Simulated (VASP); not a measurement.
# BP (d.b) in VASP: single point with revPBE+D3(BJ)

Aim: the single point of BP (d.b) with revPBE+D3(BJ).

Everything below comes from runs of VASP 6.6.1. Logs are shortened: lines on timing, memory, paths and dates and some standing lists are left out, and cuts for length are marked.

## (1) The cell of the first run

The cell holds a slab with vacuum, 2 atoms: a = 3.213 Å, b = 3.213 Å, c = 18.200 Å, α = 90.00°, β = 90.00°, γ = 120.00°.

## (2) Single point, revPBE+D3(BJ)

Contents of INCAR:

```
PREC     = Accurate       # precision mode
ENCUT    = 420            # plane-wave cutoff, eV
EDIFF    = 1E-6           # SCF threshold, eV
ISMEAR   = 0              # smearing method
SIGMA    = 0.04           # smearing width, eV
LREAL    = F              # projectors in reciprocal space
LASPH    = T              # aspherical terms in the spheres
NELM     = 120            # most SCF steps
ALGO     = Normal         # electronic algorithm
ISIF     = 2              # what is computed and relaxed
LWAVE    = F              # write WAVECAR
LCHARG   = T              # write CHGCAR
LDIPOL   = T            
IDIPOL   = 3            
DIPOL    = 0.5 0.5 0.598
GGA      = RE             # functional
IVDW     = 12             # dispersion correction
LELF     = T              # ELF
LVHAR    = T            
LVACPOTAV= T            
NBANDS   = 11             # bands
GGA_COMPAT= F            
NELMDL   = -8
```

Contents of KPOINTS:

```
regular mesh
0
Gamma
  12 12 1
```

Contents of POSCAR:

```
BP
1.0
    3.2131202519      0.0000000000      0.0000000000
   -1.6065601259      2.7826437636      0.0000000000
    0.0000000000      0.0000000000     18.2000000000
B P
1 1
Direct
    0.0000000000      0.0000000000      0.5981754502
    0.6666666667      0.3333333333      0.5977383616
```

Potentials or basis: VASP PAW PBE potentials, release 64 (B, P).

Started as:

```console
$ cat potpaw_PBE.64/B/POTCAR potpaw_PBE.64/P/POTCAR > POTCAR
$ mpirun -np 1 vasp_std > vasp.out
```

OUTCAR:

```text
PREC = Accurate
   ENCUT = 420
   EDIFF = 1E-6
   ISMEAR = 0
   LREAL = F
   LASPH = T
   NELM = 120
   ISIF = 2
   GGA = RE
   IVDW = 12
   NELMDL = -8
 IVDW          = 12

 ion  position               nearest neighbor table
   1  0.000  0.000  0.598-   2 1.86   2 1.86   2 1.86
   2  0.667  0.333  0.598-   1 1.86   1 1.86   1 1.86

  LATTYP: Found a hexagonal cell.
 ALAT       =     3.2131202519
 C/A-ratio  =     5.6642760224

  Lattice vectors:

 A1 = (   3.2131202519,   0.0000000000,   0.0000000000)
 A2 = (  -1.6065601259,   2.7826437636,   0.0000000000)
 A3 = (   0.0000000000,   0.0000000000,  18.2000000000)

Analysis of symmetry for initial positions (statically):
=====================================================================
 Subroutine PRICEL returns:
 Original cell was already a primitive cell.

 Routine SETGRP: Setting up the symmetry group for a
 hexagonal supercell.

 Subroutine GETGRP returns: Found  6 space group operations
 (whereof  6 operations were pure point group operations)
 out of a pool of 24 trial point group operations.

The static configuration has the point symmetry C_3v.

Analysis of symmetry for dynamics (positions and initial velocities):
=====================================================================
 Subroutine PRICEL returns:
 Original cell was already a primitive cell.

 Routine SETGRP: Setting up the symmetry group for a
 hexagonal supercell.

 Subroutine GETGRP returns: Found  6 space group operations
 (whereof  6 operations were pure point group operations)
 out of a pool of 24 trial point group operations.

The dynamic configuration has the point symmetry C_3v.

 Subroutine INISYM returns: Found  6 space group operations
 (whereof  6 operations are pure point group operations),
 and found     1 'primitive' translations

----------------------------------------------------------------------------------------

                                     Primitive cell

  volume of cell :     162.7256

  direct lattice vectors                    reciprocal lattice vectors
     3.213120252  0.000000000  0.000000000     0.311223957  0.179685236  0.000000000
    -1.606560126  2.782643764  0.000000000     0.000000000  0.359370471  0.000000000
     0.000000000  0.000000000 18.200000000     0.000000000  0.000000000  0.054945055

  length of vectors
     3.213120252  3.213120252 18.200000000     0.359370471  0.359370471  0.054945055

  position of ions in fractional coordinates (direct lattice)
     0.000000000  0.000000000  0.598175450
     0.666666667  0.333333333  0.597738362

  ion indices of the primitive-cell ions
   primitive index   ion index
                 1           1
                 2           2

----------------------------------------------------------------------------------------

 KPOINTS: regular mesh

Automatic generation of k-mesh.
 Grid dimensions read from file:
 generate k-points for:   12   12    1

 Generating k-lattice:

  Cartesian coordinates                     Fractional coordinates (reciprocal lattice)
     0.025935330  0.014973770  0.000000000     0.083333333  0.000000000  0.000000000
     0.000000000  0.029947539  0.000000000     0.000000000  0.083333333  0.000000000
     0.000000000  0.000000000  0.054945055     0.000000000  0.000000000  1.000000000

  Length of vectors
     0.029947539  0.029947539  0.054945055

  Shift w.r.t. Gamma in fractional coordinates (k-lattice)
     0.000000000  0.000000000  0.000000000

 Subroutine IBZKPT returns following result:
 ===========================================

 Found     19 irreducible k-points:

 Following reciprocal coordinates:
            Coordinates               Weight
  0.000000  0.000000  0.000000      1.000000
  0.083333  0.000000  0.000000      6.000000
  0.166667  0.000000  0.000000      6.000000
  0.250000  0.000000  0.000000      6.000000
  0.333333  0.000000  0.000000      6.000000
  0.416667  0.000000  0.000000      6.000000
[... 11 lines left out ...]
  0.333333  0.250000  0.000000     12.000000
  0.333333  0.333333  0.000000      2.000000
   k-points           NKPTS =     19   k-points in BZ     NKDIM =     19   number of bands    NBANDS=     11
   number of dos      NEDOS =    301   number of ions     NIONS =      2
   total plane-waves  NPLWV =  72576
   dimension x,y,z NGX =    24 NGY =   24 NGZ =  126
   dimension x,y,z NGXF=    48 NGYF=   48 NGZF=  252
   ions per type =               1   1
   NGX,Y,Z   is equivalent  to a cutoff of  12.42, 12.42, 11.51 a.u.
   NGXF,Y,Z  is equivalent  to a cutoff of  24.84, 24.84, 23.02 a.u.
 SYSTEM =  unknown system
   PREC   = accura    normal or accurate (medium, high low for compatibility)
   ISTART =      0    job   : 0-new  1-cont  2-samecut
   ICHARG =      2    charge: 1-file 2-atom 10-const
   ISPIN  =      1    spin polarized calculation?
   LNONCOLLINEAR =      F non collinear calculations
   LSORBIT =      F    spin-orbit coupling
   LASPH  =      T    aspherical Exc in radial PAW
   ENCUT  =  420.0 eV  30.87 Ry    5.56 a.u.   5.37  5.37 30.41*2*pi/ulx,y,z
   NELM   =    120;   NELMIN=  2; NELMDL= -8     # of ELM steps
   EDIFF  = 0.1E-05   stopping-criterion for ELM
   LREAL  =      F    real-space projection
[... 7 lines left out ...]
   TEBEG  =    0.0;   TEEND  =   0.0 temperature during run
   PSTRESS=    0.0 pullay stress
   NELECT =       8.0000    total number of electrons
   NUPDOWN=      -1.0000    fix difference up-down
   EMIN   =  10.00;   EMAX   =-10.00  energy-range for DOS
   EFERMI =   0.00;   METHOD = LEGACY
   ISMEAR =     0;   SIGMA  =   0.04  broadening in eV -4-tet -1-fermi 0-gaus
   EFERMI_NEDOS =   21; number of points for ismear=-14 and -15
   IALGO  =     38    algorithm
   IMIX   =      4    mixing-type and parameters
     AMIX     =   0.40;   BMIX     =  1.00
     AMIX_MAG =   1.60;   BMIX_MAG =  1.00
  volume/ion in A,a.u.               =      81.36       549.06
  Fermi-wavevector in a.u.,A,eV,Ry     =   0.599726  1.133318  4.893624  0.359671
  Thomas-Fermi vector in A             =   1.651316
   LORBIT       =      0    0 simple, 1 ext, 2 COOP (PROOUT), +10 PAW based schemes
   GGA     = RE    functional components
   LHFCALC =     F    Hartree Fock is set to
   AEXX    =    0.0000 exact exchange contribution
   IVDW    =    12    specifies the selected vdW correction
   LEPSILON=     F    determine dielectric tensor
   LRPA    =     F    only Hartree local field effects (RPA)
 non-spin polarized calculation
 Gauss-broadening in eV      SIGMA  =   0.04
  energy-cutoff  :      420.00
  volume of cell :      162.73
 maximum number of plane-waves:      3265
 NGX is ok and might be reduce to    24
   NGX = 11   NGY = 11   NGZ = 61

 dipolmoment           0.000000      0.000000     -0.000000 electrons x Angstroem

 number of electron       8.0000001 magnetization

 dipolmoment           0.000000      0.000000      0.000135 electrons x Angstroem

 Free energy of the ion-electron system (eV)
  ---------------------------------------------------
  ext. energy  EPLUGINS =         0.00000000
  ---------------------------------------------------
  free energy    TOTEN  =       -11.74144119 eV

  energy without entropy =      -11.74144119  energy(sigma->0) =      -11.74144119

 E-fermi :  -3.0876     XC(G=0):  -2.3487

 val. band max:       -3.3001087602   @ k =   0.3333   0.3333   0.0000
 cond. band min:      -2.3685891333   @ k =   0.3333   0.3333   0.0000
 fundamental gap:      0.9315196269
 Fermi energy:        -3.0876043337

 k-point     1 :       0.0000    0.0000    0.0000
  band No.  band energies     occupation
      1     -16.9696      2.00000
      2      -7.4100      2.00000
      3      -4.9231      2.00000
      4      -4.9231      2.00000
      5       0.4826      0.00000
      6       1.3752      0.00000
      7       1.3752      0.00000
      8       1.5252      0.00000
      9       1.9067      0.00000
     10       2.3621      0.00000
     11       3.2797      0.00000

 k-point     2 :       0.0833    0.0000    0.0000
  band No.  band energies     occupation
      1     -16.8639      2.00000
      2      -7.2959      2.00000
      3      -5.4631      2.00000
      4      -5.1276      2.00000
      5       0.5993      0.00000
      6       1.1940      0.00000
      7       1.6573      0.00000
      8       1.8061      0.00000
      9       2.0669      0.00000
     10       2.8507      0.00000
     11       3.4104      0.00000

 k-point     3 :       0.1667    0.0000    0.0000
  band No.  band energies     occupation
      1     -16.5497      2.00000
      2      -6.9563      2.00000
      3      -6.7310      2.00000
      4      -5.5997      2.00000
      5       0.6739      0.00000
      6       1.0940      0.00000
      7       2.0514      0.00000
      8       2.4778      0.00000
      9       2.9522      0.00000
     10       3.4576      0.00000
     11       3.8217      0.00000

 k-point     4 :       0.2500    0.0000    0.0000
  band No.  band energies     occupation
      1     -16.0377      2.00000
      2      -8.2445      2.00000
      3      -6.4017      2.00000
      4      -6.1162      2.00000
      5       0.2666      0.00000
      6       1.6882      0.00000
      7       1.8507      0.00000
      8       2.7263      0.00000
      9       3.1483      0.00000
     10       4.4662      0.00000
     11       4.5755      0.00000
[... 169 lines left out ...]
 k-point    17 :       0.2500    0.2500    0.0000
  band No.  band energies     occupation
      1     -14.3865      2.00000
      2     -10.4832      2.00000
      3      -8.6396      2.00000
      4      -4.5598      2.00000
      5      -1.0276      0.00000
      6       2.8810      0.00000
      7       3.8846      0.00000
      8       3.9755      0.00000
      9       4.5701      0.00000
     10       5.3498      0.00000
     11       5.5767      0.00000

 k-point    18 :       0.3333    0.2500    0.0000
  band No.  band energies     occupation
      1     -13.7865      2.00000
      2     -11.1346      2.00000
      3      -9.0990      2.00000
      4      -3.7823      2.00000
      5      -1.9211      0.00000
      6       3.1981      0.00000
      7       3.5382      0.00000
      8       4.8042      0.00000
      9       5.8197      0.00000
     10       6.5633      0.00000
     11       6.8831      0.00000

 k-point    19 :       0.3333    0.3333    0.0000
  band No.  band energies     occupation
      1     -13.5290      2.00000
      2     -11.2141      2.00000
      3      -9.5207      2.00000
      4      -3.3001      2.00000
      5      -2.3686      0.00000
      6       3.1859      0.00000
      7       4.0280      0.00000
      8       5.2726      0.00000
      9       6.3269      0.00000
     10       7.3021      0.00000
     11       7.3893      0.00000

------------------------ aborting loop because EDIFF is reached ----------------------------------------

 Edisp (eV)   -0.55409

 E8    (eV) :    -0.3747

  FORCE on cell =-STRESS in cart. coord.  units (eV):
  Direction    XX          YY          ZZ          XY          YZ          ZX
  --------------------------------------------------------------------------------------
  -------------------------------------------------------------------------------------
  Total      -0.18910    -0.18910    -0.00569    -0.00000     0.00000    -0.00000
  in kB      -1.86183    -1.86183    -0.05600    -0.00000     0.00000    -0.00000
  external pressure =       -1.26 kB  Pullay stress =        0.00 kB

 VOLUME and BASIS-vectors are now :
 -----------------------------------------------------------------------------
  energy-cutoff  :      420.00
  volume of cell :      162.73
      direct lattice vectors                 reciprocal lattice vectors
     3.213120252  0.000000000  0.000000000     0.311223957  0.179685236  0.000000000
    -1.606560126  2.782643764  0.000000000     0.000000000  0.359370471  0.000000000
     0.000000000  0.000000000 18.200000000     0.000000000  0.000000000  0.054945055

 POSITION                                       TOTAL-FORCE (eV/Angst)
 -----------------------------------------------------------------------------------
      0.00000      0.00000     10.88679        -0.000000      0.000000     -0.019604
      1.60656      0.92755     10.87884         0.000000      0.000000      0.019604
 -----------------------------------------------------------------------------------
    total drift:                                0.000000     -0.000000     -0.000118

  FREE ENERGIE OF THE ION-ELECTRON SYSTEM (eV)
  ---------------------------------------------------
  free  energy   TOTEN  =       -12.2955314941 eV

  energy  without entropy=      -12.2955314941  energy(sigma->0) =      -12.29553149

 vacuum level on the upper side and lower side of the slab         1.762         1.759
```

Wall time 86 s (1 thread of Intel Xeon 8259CL, shared host); peak memory 0.26 GiB.

What came out:

```
Free energy                : -12.2955 eV
Largest force              : 0.020 eV/Å
Band gap on the k mesh     : 0.93 eV, direct
Dispersion energy per atom : -0.277 eV
```

Forces on the atoms (eV/Å):
```
B    0.000  0.000 -0.020
P    0.000  0.000  0.020
```

Caveat: the PAW data sets were made with another functional, which shifts forces and pressure a little.
